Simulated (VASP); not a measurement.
# C (Fd-3m) in VASP: settings compared

C is run at these levels: LDA, revpbe exchange, lda correlation, revPBE, b88 exchange, pbe correlation; tasks: elastic constants, single point, vibrations by perturbation theory.

Program: VASP 6.6.1. These are calculated values, not measurements. Logs are shortened: lines on timing, memory, paths and dates and some standing lists are left out, and cuts for length are marked.

## Step 1: The cell of the first run

It takes space group Fd-3m (No. 227, cubic). The conventional cell has a = 3.567 Å, b = 3.567 Å, c = 3.567 Å, α = 90.00°, β = 90.00°, γ = 90.00°. C (site symmetry -43m) has 4 C at 1.54 Å within 2.1 Å.

## Step 2: Elastic constants, LDA

INCAR reads:

```
  PREC = Accurate
  ENCUT = 600
  EDIFF = 1E-8
  ISMEAR = -1
  SIGMA = 0.05
  LREAL = False
  LASPH = True
  NELM = 80
  ALGO = Normal
  ISIF = 3
  LWAVE = False
  LCHARG = True
  GGA = CA
  NBANDS = 11
  IBRION = 6
  NFREE = 2
  POTIM = 0.015
  NSW = 1
```

KPOINTS reads:

```
regular mesh
0
Gamma
  10 10 10
```

POSCAR reads:

```
C
1.0
    0.0000000000      1.7833700000      1.7833700000
    1.7833700000      0.0000000000      1.7833700000
    1.7833700000      1.7833700000      0.0000000000
C
2
Direct
    0.7500000000      0.7500000000      0.7500000000
    0.5000000000      0.5000000000      0.5000000000
```

Potentials or basis: VASP PAW LDA potentials, release 64 (C).

Launch:

```console
$ cat potpaw_LDA.64/C/POTCAR > POTCAR
$ mpirun -np 1 vasp_std > vasp.out
```

OUTCAR:

```text
PREC = Accurate
   ENCUT = 600
   EDIFF = 1E-8
   ISMEAR = -1
   LREAL = False
   LASPH = True
   NELM = 80
   ISIF = 3
   GGA = CA
   IBRION = 6
   NFREE = 2
   POTIM = 0.015
   NSW = 1

 ion  position               nearest neighbor table
   1  0.750  0.750  0.750-   2 1.54   2 1.54   2 1.54   2 1.54
   2  0.500  0.500  0.500-   1 1.54   1 1.54   1 1.54   1 1.54

  LATTYP: Found a face centered cubic cell.
 ALAT       =     3.5667400000

  Lattice vectors:

 A1 = (   0.0000000000,   1.7833700000,   1.7833700000)
 A2 = (   1.7833700000,   0.0000000000,   1.7833700000)
 A3 = (   1.7833700000,   1.7833700000,   0.0000000000)

Analysis of symmetry for initial positions (statically):
=====================================================================
 Subroutine PRICEL returns:
 Original cell was already a primitive cell.

 Routine SETGRP: Setting up the symmetry group for a
 face centered cubic supercell.

 Subroutine GETGRP returns: Found 48 space group operations
 (whereof 24 operations were pure point group operations)
 out of a pool of 48 trial point group operations.

The static configuration has the point symmetry T_d .
 The point group associated with its full space group is O_h .

Analysis of symmetry for dynamics (positions and initial velocities):
=====================================================================
 Subroutine PRICEL returns:
 Original cell was already a primitive cell.

 Routine SETGRP: Setting up the symmetry group for a
 face centered cubic supercell.

 Subroutine GETGRP returns: Found 48 space group operations
 (whereof 24 operations were pure point group operations)
 out of a pool of 48 trial point group operations.

The dynamic configuration has the point symmetry T_d .
 The point group associated with its full space group is O_h .

 Subroutine INISYM returns: Found 48 space group operations
 (whereof 24 operations are pure point group operations),
 and found     1 'primitive' translations

----------------------------------------------------------------------------------------

                                     Primitive cell

  volume of cell :      11.3437

  direct lattice vectors                    reciprocal lattice vectors
     0.000000000  1.783370000  1.783370000    -0.280368067  0.280368067  0.280368067
     1.783370000  0.000000000  1.783370000     0.280368067 -0.280368067  0.280368067
     1.783370000  1.783370000  0.000000000     0.280368067  0.280368067 -0.280368067

  length of vectors
     2.522066041  2.522066041  2.522066041     0.485611737  0.485611737  0.485611737

  position of ions in fractional coordinates (direct lattice)
     0.750000000  0.750000000  0.750000000
     0.500000000  0.500000000  0.500000000

  ion indices of the primitive-cell ions
   primitive index   ion index
                 1           1
                 2           2

----------------------------------------------------------------------------------------

 KPOINTS: regular mesh

Automatic generation of k-mesh.
 Grid dimensions read from file:
 generate k-points for:   10   10   10

 Generating k-lattice:

  Cartesian coordinates                     Fractional coordinates (reciprocal lattice)
    -0.028036807  0.028036807  0.028036807     0.100000000  0.000000000  0.000000000
[... 112 lines left out ...]
  Direction    XX          YY          ZZ          XY          YZ          ZX
  --------------------------------------------------------------------------------------
  -------------------------------------------------------------------------------------
  Total       -0.8756593     -0.8756593     -0.8756593      0.0000000      0.0000000      0.0000000
  in kB     -123.6776980   -123.6776980   -123.6776980      0.0000000      0.0000000      0.0000000
  external PRESSURE =    -123.6776980 kB  Pullay stress =       0.0000000 kB
[... 89 lines left out ...]
  FREE ENERGIE OF THE ION-ELECTRON SYSTEM (eV)
  ---------------------------------------------------
  free  energy   TOTEN  =       -20.2462106787 eV

  energy  without entropy=      -20.2462106787  energy(sigma->0) =      -20.24621068

[... ionic steps 4 to 12 ...]

--------------------------------------- Ionic step       13  -------------------------------------------

 number of electron       7.9999999 magnetization

------------------------ aborting loop because EDIFF is reached ----------------------------------------
[... 67 lines left out ...]
--------------------------------------- Ionic step       15  -------------------------------------------

 number of electron       7.9999999 magnetization

 Free energy of the ion-electron system (eV)
  ---------------------------------------------------
  ext. energy  EPLUGINS =         0.00000000
  ---------------------------------------------------
  free energy    TOTEN  =       -20.23732056 eV

  energy without entropy =      -20.23732056  energy(sigma->0) =      -20.23732056

 E-fermi :  10.9202     XC(G=0): -13.4996

 val. band max:        9.9511050136   @ k =   0.0000   0.0000   0.0000
 cond. band min:      13.8515482199   @ k =   0.4000   0.4000   0.0000
 fundamental gap:      3.9004432063
 Fermi energy:        10.9202235613

 k-point     1 :       0.0000    0.0000    0.0000
  band No.  band energies     occupation
      1     -11.5962      2.00000
      2       9.4927      2.00000
      3       9.7251      2.00000
      4       9.9511      2.00000
      5      15.0632      0.00000
      6      15.2606      0.00000
      7      15.4690      0.00000
      8      23.2769      0.00000
      9      28.7248      0.00000
     10      36.3531      0.00000
     11      36.3543      0.00000
[... 309 lines left out ...]
 k-point    24 :       0.4000    0.3000    0.0000
  band No.  band energies     occupation
      1      -7.0083      2.00000
      2       1.7413      2.00000
      3       3.8211      2.00000
      4       4.3724      2.00000
      5      14.4550      0.00000
      6      17.6652      0.00000
      7      23.7137      0.00000
      8      23.7408      0.00000
      9      31.3240      0.00000
     10      32.1815      0.00000
     11      40.2717      0.00000

 [... further k-points ...]
[... 5 lines left out ...]
  --------------------------------------------------------------------------------------
  -------------------------------------------------------------------------------------
  Total       -0.8726428     -0.8688151     -0.8688151      0.0000000      0.0404296      0.0000000
  in kB     -123.2516486   -122.7110205   -122.7110205      0.0000000      5.7102556      0.0000000
  external PRESSURE =    -122.8912298 kB  Pullay stress =       0.0000000 kB
[... 17 lines left out ...]
  FREE ENERGIE OF THE ION-ELECTRON SYSTEM (eV)
  ---------------------------------------------------
  free  energy   TOTEN  =       -20.2373205571 eV

  energy  without entropy=      -20.2373205571  energy(sigma->0) =      -20.23732056

 INTERNAL STRAIN TENSORS FROM STRAINED CELLS
 ============================================

 INTERNAL STRAIN TENSOR FOR ION    1 for displacements in x,y,z  (eV/Angst):
          X           Y           Z          XY          YZ          ZX
  --------------------------------------------------------------------------------
  x    -0.00000    -0.00000     0.00000    -0.00000    -2.69689    -0.00000
  y    -0.00000    -0.00000     0.00000     0.00000     0.00000    -2.69695
  z    -0.00000    -0.00000    -0.00000    -2.69668     0.00000    -0.00000

 INTERNAL STRAIN TENSORS FROM DISPLACED ATOMS
 ============================================

 INTERNAL STRAIN TENSOR FOR ION    1 for displacements in x,y,z  (eV/Angst):
          X           Y           Z          XY          YZ          ZX
  --------------------------------------------------------------------------------
  x    -0.00000     0.00000     0.00000     0.00000    -2.69677     0.00000
  y     0.00000    -0.00000     0.00000     0.00000     0.00000    -2.69677
  z     0.00000     0.00000    -0.00000    -2.69677     0.00000     0.00000

 INTERNAL STRAIN TENSOR FOR ION    2 for displacements in x,y,z  (eV/Angst):
          X           Y           Z          XY          YZ          ZX
  --------------------------------------------------------------------------------
  x     0.00000    -0.00000    -0.00000     0.00000     2.69677     0.00000
  y    -0.00000     0.00000    -0.00000     0.00000     0.00000     2.69677
  z    -0.00000    -0.00000     0.00000     2.69677     0.00000     0.00000

 Eigenvectors and eigenvalues of the dynamical matrix
 ----------------------------------------------------

   1 f  =   38.595957 THz   242.505552 2PiTHz 1287.422559 cm-1   159.619982 meV
             X         Y         Z           dx          dy          dz
      2.675055  2.675055  2.675055     0.707107    0.000000    0.000000
      1.783370  1.783370  1.783370    -0.707107    0.000000    0.000000
[... 16 lines left out ...]
   5 f  =    0.000000 THz     0.000000 2PiTHz    0.000000 cm-1     0.000000 meV
             X         Y         Z           dx          dy          dz
      2.675055  2.675055  2.675055     0.707107    0.000000    0.000000
      1.783370  1.783370  1.783370     0.707107    0.000000    0.000000

   6 f/i=    0.000001 THz     0.000003 2PiTHz    0.000017 cm-1     0.000002 meV
             X         Y         Z           dx          dy          dz
      2.675055  2.675055  2.675055     0.000000    0.249819    0.661506
      1.783370  1.783370  1.783370     0.000000    0.249819    0.661506

--------------------------------------------------------------------------------------------------------

 ELASTIC MODULI CONTR FROM IONIC RELAXATION (kBar)
 Direction    XX          YY          ZZ          XY          YZ          ZX
 --------------------------------------------------------------------------------
 XX          -0.0000      0.0000      0.0000      0.0000     -0.0000      0.0000
 YY           0.0000     -0.0000      0.0000      0.0000      0.0000     -0.0000
 ZZ           0.0000      0.0000     -0.0000     -0.0000      0.0000      0.0000
 XY           0.0000      0.0000     -0.0000    -28.0616      0.0000      0.0000
 YZ          -0.0000      0.0000      0.0000      0.0000    -28.0616      0.0000
 ZX           0.0000     -0.0000      0.0000      0.0000      0.0000    -28.0616
 --------------------------------------------------------------------------------

 TOTAL ELASTIC MODULI (kBar)
 Direction    XX          YY          ZZ          XY          YZ          ZX
 --------------------------------------------------------------------------------
 XX       10481.2140   1236.8911   1236.8911     -0.0000     -0.0000     -0.0000
 YY        1236.8911  10481.2140   1236.8911     -0.0000     -0.0000      0.0000
 ZZ        1236.8911   1236.8911  10481.2140     -0.0000     -0.0000     -0.0000
 XY          -0.0000     -0.0000     -0.0000   5557.8656      0.0000     -0.0000
 YZ          -0.0000     -0.0000     -0.0000      0.0000   5557.8656      0.0000
 ZX          -0.0000      0.0000     -0.0000     -0.0000      0.0000   5557.8656
 --------------------------------------------------------------------------------
```

Wall time 2.4 min (1 thread of Intel Xeon Platinum 8488C (Sapphire Rapids), shared host); peak memory 0.18 GiB.

What came out:

```
Elastic constants C11, C12, C44 : 1036, 111, 556 GPa
Voigt bulk modulus              : 419 GPa
Highest phonon frequency at Γ   : 1287 cm⁻¹
```

Phonon frequencies in cm⁻¹ (negative: imaginary):
```csv
q point,frequencies
"(0.000, 0.000, 0.000)",0 0 0 1287 1287 1287
```

Elastic tensor in Voigt notation (GPa, in the Cartesian axes of the cell as first typed):
```
1036  111  111    0    0    0
 111 1036  111    0    0    0
 111  111 1036    0    0    0
   0    0    0  556    0    0
   0    0    0    0  556    0
   0    0    0    0    0  556
```

Clamped-ion elastic tensor (GPa):
```
1036  111  111    0    0    0
 111 1036  111    0    0    0
 111  111 1036    0    0    0
   0    0    0  559    0    0
   0    0    0    0  559    0
   0    0    0    0    0  559
```

Pressure term: the cell is under a tension of 12.4 GPa (a pressure of −12.4 GPa), the mean of the first three numbers on OUTCAR's first "in kB" line. By convention, VASP's IBRION = 6 tables give the curvature of the energy in logarithmic strain, while the moduli and stability follow from the slopes of stress against strain. In a stressed cell the two differ by the pressure in the nine constants of the upper-left block (C11, C12, …, C33). So 12.4 GPa was taken from those nine, and the others, such as C44, are unchanged. That makes C11 1036 GPa in place of 1048, and the Voigt bulk modulus 419 GPa in place of 432. The table in the OUTCAR excerpt is as VASP printed it.

Caveat: the cell is under stress, which shifts elastic constants.

## Step 3: Elastic constants, revpbe exchange, lda correlation

INCAR reads:

```
SYSTEM = C
PREC = Accurate ; ENCUT = 600
EDIFF = 1E-8 ; ISMEAR = 0
SIGMA = 0.025 ; LREAL = .FALSE.
LASPH = .TRUE. ; NELM = 120
ALGO = Normal ; ISIF = 3
LWAVE = .FALSE. ; LCHARG = .TRUE.
GGA = LIBXC ; LIBXC1 = GGA_X_PBE_R
LIBXC2 = LDA_C_PW ; IBRION = 6
NFREE = 2 ; POTIM = 0.015
NSW = 1 ; GGA_COMPAT = .FALSE.
```

KPOINTS reads:

```
regular mesh
0
G
  10 10 10
  0 0 0
```

POSCAR reads:

```
C
1.0
    0.0000000000      1.7833700000      1.7833700000
    1.7833700000      0.0000000000      1.7833700000
    1.7833700000      1.7833700000      0.0000000000
C
2
Direct
    0.2500000000      0.2500000000      0.2500000000
    1.0000000000      1.0000000000      1.0000000000
```

Potentials or basis: VASP PAW PBE potentials, release 64 (C).

Launch:

```console
$ cat potpaw_PBE.64/C/POTCAR > POTCAR
$ mpirun -np 1 vasp_std > vasp.out
```

OUTCAR:

```text
SYSTEM = C
   PREC = Accurate
   ENCUT = 600
   EDIFF = 1E-8
   ISMEAR = 0
   LREAL = .FALSE.
   LASPH = .TRUE.
   NELM = 120
   ISIF = 3
   GGA = LIBXC
   IBRION = 6
   NFREE = 2
   POTIM = 0.015
   NSW = 1

 ion  position               nearest neighbor table
   1  0.250  0.250  0.250-   2 1.54   2 1.54   2 1.54   2 1.54
   2  0.000  0.000  0.000-   1 1.54   1 1.54   1 1.54   1 1.54

  LATTYP: Found a face centered cubic cell.
 ALAT       =     3.5667400000

  Lattice vectors:

 A1 = (   0.0000000000,   1.7833700000,   1.7833700000)
 A2 = (   1.7833700000,   0.0000000000,   1.7833700000)
 A3 = (   1.7833700000,   1.7833700000,   0.0000000000)

Analysis of symmetry for initial positions (statically):
=====================================================================
 Subroutine PRICEL returns:
 Original cell was already a primitive cell.

 Routine SETGRP: Setting up the symmetry group for a
 face centered cubic supercell.

 Subroutine GETGRP returns: Found 48 space group operations
 (whereof 24 operations were pure point group operations)
 out of a pool of 48 trial point group operations.

The static configuration has the point symmetry T_d .
 The point group associated with its full space group is O_h .

Analysis of symmetry for dynamics (positions and initial velocities):
=====================================================================
 Subroutine PRICEL returns:
 Original cell was already a primitive cell.
[... 930 lines left out ...]

 INTERNAL STRAIN TENSOR FOR ION    1 for displacements in x,y,z  (eV/Angst):
          X           Y           Z          XY          YZ          ZX
  --------------------------------------------------------------------------------
  x     0.00000    -0.00000    -0.00000     0.00000    -1.72275     0.00000
  y     0.00000    -0.00000    -0.00000     0.00000    -0.00000    -1.72275
  z    -0.00000     0.00000    -0.00000    -1.72263    -0.00000    -0.00000

 INTERNAL STRAIN TENSORS FROM DISPLACED ATOMS
 ============================================

 INTERNAL STRAIN TENSOR FOR ION    1 for displacements in x,y,z  (eV/Angst):
          X           Y           Z          XY          YZ          ZX
  --------------------------------------------------------------------------------
  x     0.00000    -0.00000    -0.00000     0.00000    -1.72243     0.00000
  y    -0.00000    -0.00000    -0.00000     0.00000     0.00000    -1.72243
  z    -0.00000    -0.00000     0.00000    -1.72243     0.00000     0.00000

 INTERNAL STRAIN TENSOR FOR ION    2 for displacements in x,y,z  (eV/Angst):
          X           Y           Z          XY          YZ          ZX
  --------------------------------------------------------------------------------
  x    -0.00000     0.00000     0.00000     0.00000     1.72243     0.00000
  y     0.00000     0.00000     0.00000     0.00000     0.00000     1.72243
  z     0.00000     0.00000    -0.00000     1.72243     0.00000     0.00000

 Eigenvectors and eigenvalues of the dynamical matrix
 ----------------------------------------------------

   1 f  =   39.099863 THz   245.671682 2PiTHz 1304.231027 cm-1   161.703965 meV
             X         Y         Z           dx          dy          dz
      0.891685  0.891685  0.891685     0.000000    0.000000    0.707107
      0.000000  0.000000  0.000000     0.000000   -0.000000   -0.707107
[... 11 lines left out ...]
   4 f  =    0.000000 THz     0.000003 2PiTHz    0.000017 cm-1     0.000002 meV
             X         Y         Z           dx          dy          dz
      0.891685  0.891685  0.891685    -0.058660   -0.679846    0.185388
      0.000000  0.000000  0.000000    -0.058660   -0.679846    0.185388

   5 f/i=    0.000000 THz     0.000001 2PiTHz    0.000004 cm-1     0.000000 meV
             X         Y         Z           dx          dy          dz
      0.891685  0.891685  0.891685     0.674163    0.000000    0.213317
      0.000000  0.000000  0.000000     0.674163    0.000000    0.213317

   6 f/i=    0.000000 THz     0.000002 2PiTHz    0.000012 cm-1     0.000002 meV
             X         Y         Z           dx          dy          dz
      0.891685  0.891685  0.891685    -0.205093    0.194447    0.648172
      0.000000  0.000000  0.000000    -0.205093    0.194447    0.648172

--------------------------------------------------------------------------------------------------------

 ELASTIC MODULI CONTR FROM IONIC RELAXATION (kBar)
 Direction    XX          YY          ZZ          XY          YZ          ZX
 --------------------------------------------------------------------------------
 XX          -0.0000      0.0000      0.0000     -0.0000      0.0000     -0.0000
 YY           0.0000     -0.0000     -0.0000     -0.0000     -0.0000     -0.0000
 ZZ           0.0000     -0.0000     -0.0000      0.0000     -0.0000     -0.0000
 XY          -0.0000     -0.0000      0.0000    -11.1542      0.0000      0.0000
 YZ           0.0000     -0.0000     -0.0000      0.0000    -11.1542      0.0000
 ZX          -0.0000     -0.0000     -0.0000      0.0000      0.0000    -11.1542
 --------------------------------------------------------------------------------

 TOTAL ELASTIC MODULI (kBar)
 Direction    XX          YY          ZZ          XY          YZ          ZX
 --------------------------------------------------------------------------------
 XX       10763.5717   1126.5995   1126.5995      0.0000     -0.0000     -0.0000
 YY        1126.5995  10763.5717   1126.5995     -0.0000      0.0000      0.0000
 ZZ        1126.5995   1126.5995  10763.5717     -0.0000     -0.0000     -0.0000
 XY           0.0000     -0.0000     -0.0000   5689.2426     -0.0000      0.0000
 YZ          -0.0000      0.0000     -0.0000     -0.0000   5689.2426     -0.0000
 ZX          -0.0000      0.0000     -0.0000      0.0000     -0.0000   5689.2426
 --------------------------------------------------------------------------------
```

OSZICAR:

```text
N       E                     dE             d eps       ncg     rms          rms(c)
DAV:   1     0.406913353255E+01    0.40691E+01   -0.55270E+03   768   0.111E+03
DAV:   2    -0.158674154209E+02   -0.19937E+02   -0.19301E+02  1232   0.122E+02
DAV:   3    -0.160045257764E+02   -0.13711E+00   -0.13711E+00   792   0.128E+01
[... 157 lines left out ...]
DAV:   4    -0.153785290523E+02    0.13366E-05   -0.54809E-05  3048   0.843E-02    0.996E-03
DAV:   5    -0.153785268743E+02    0.21780E-05   -0.93395E-06  3616   0.284E-02    0.880E-04
DAV:   6    -0.153785269110E+02   -0.36675E-07   -0.40540E-07  2800   0.697E-03    0.455E-04
DAV:   7    -0.153785269241E+02   -0.13180E-07   -0.15237E-08  3208   0.152E-03    0.533E-05
DAV:   8    -0.153785269239E+02    0.25284E-09   -0.39018E-10  1368   0.220E-04
  15 F= -.15378527E+02 E0= -.15378527E+02  d E =-.381122E-26
```

Wall time 2.4 min (1 thread of Intel Xeon 6975P-C (Granite Rapids), shared host); peak memory 0.16 GiB.

Results:

```
Elastic constants C11, C12, C44 : 1094, 130, 569 GPa
Voigt bulk modulus              : 451 GPa
Highest phonon frequency at Γ   : 1304 cm⁻¹
```

Phonon frequencies in cm⁻¹ (negative: imaginary):
```csv
q point,frequencies
"(0.000, 0.000, 0.000)",0 0 0 1304 1304 1304
```

Elastic tensor in Voigt notation (GPa, in the Cartesian axes of the cell as first typed):
```
1094  130  130    0    0    0
 130 1094  130    0    0    0
 130  130 1094    0    0    0
   0    0    0  569    0    0
   0    0    0    0  569    0
   0    0    0    0    0  569
```

Clamped-ion elastic tensor (GPa):
```
1094  130  130    0    0    0
 130 1094  130    0    0    0
 130  130 1094    0    0    0
   0    0    0  570    0    0
   0    0    0    0  570    0
   0    0    0    0    0  570
```

Pressure term: here the cell is under a pressure of 17.5 GPa, so 17.5 GPa was added to the nine constants of the upper-left block (C11, C12, …, C33). That makes C11 1094 GPa in place of 1076, and the Voigt bulk modulus 451 GPa in place of 434. The table in the OUTCAR excerpt is as VASP printed it.

Caveat: the cell is under stress, which shifts elastic constants; the PAW data sets were made with another functional, which shifts forces and pressure a little.

(Part 1 of 2 ends here.)
